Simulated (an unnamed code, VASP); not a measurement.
LaAl2Cl: VASP beside the unnamed code

The input INCAR:

```
PREC = Accurate
ENCUT = 600
EDIFF = 1E-7
ISMEAR = 0
SIGMA = 0.1
LREAL = False
LASPH = True
NELM = 100
ALGO = Normal
ISIF = 3
LWAVE = False
LCHARG = False
GGA = PE
IBRION = 2
NSW = 100
EDIFFG = -0.01
```

The input KPOINTS:

```
Automatic mesh
0
Gamma
  12 12 10
```

File POSCAR:

```
LaAl2Cl
1.0
    4.8068870071      0.0000000000      0.0000000000
   -2.4034435036      4.1628862613      0.0000000000
    0.0000000000      0.0000000000      5.3928159165
La Al Cl
1 2 1
Direct
    0.0000000000      0.0000000000      0.0000000000
    0.3333333333      0.6666666667      0.5000000000
    0.6666666667      0.3333333333      0.5000000000
    0.0000000000      0.0000000000      0.5000000000
```

Input for the unnamed code:

```yaml
crystal:
  lattice:
    - [4.8068870071, 0.0, 0.0]
    - [-2.4034435036, 4.1628862613, 0.0]
    - [0.0, 0.0, 5.3928159165]
  atoms:
    - { symbol: La, position: [0.0, 0.0, 0.0] }
    - { symbol: Al, position: [0.3333333333, 0.6666666667, 0.5] }
    - { symbol: Al, position: [0.6666666667, 0.3333333333, 0.5] }
    - { symbol: Cl, position: [0.0, 0.0, 0.5] }
basis:
  ecutwfc: 420
kpoints:
  mp_grid: { grid: [12, 12, 10] }
hamiltonian:
  xc: pbe
scf:
  occupations: { method: gaussian, width: 0.1 }
output:
  forces: true
  stress: true
  eigenvalues: true
relax:
  adjacent_minimum: "off"
  f_tol: 0.01
  max_steps: 80
  cell: { stress_tol: 0.05 }
```

Alike in both runs: task relaxation of cell and atoms; functional PBE; k mesh 12 × 12 × 10; occupations gaussian, width 0.1 eV; no spin polarisation.

|  | VASP | unnamed code |
| --- | --- | --- |
| version | VASP 6.6.1 | unnamed code |
| potentials or method | VASP PAW PBE potentials, release 64 (La, Al, Cl) | scalar-relativistic, plane waves, PAW |
| plane-wave cutoff (eV) | 600 | 420 |
| valence electrons in the cell | 24 | 24 |

```tsv
	VASP	unnamed code	unnamed code less VASP
gap on the k mesh at the Fermi level, each at its own relaxed structure (eV)	none	none	-
relaxed volume (Å³/atom)	27.33	27.34	+0.010
relaxed length of the cell vector where the two differ most in proportion (Å)	5.376	5.380	+0.0043
```

A gap of «none» marks a metal or a gap that the smearing closes.

Spin-orbit coupling is off throughout.

Cost of the runs:

|  | VASP | unnamed code |
| --- | --- | --- |
| wall time | not given | 79 s |
| run on | 1 core | 1 thread |
| processor | Intel Xeon Platinum 8259CL (Skylake/Cascade Lake) | Arm Neoverse V1 |
| launch command | `mpirun -np 1 vasp_std > vasp.out` | `dft run input.yaml --threads 1 --pin off --max-ram 2048MiB --backend cpu --events-out ev --progress --plain --runs-dir out` |

Each time is that of a single run on a host shared with other jobs, which can slow it. The unnamed code's time covers its whole relaxation, of 5 steps. The unnamed code was a development build.
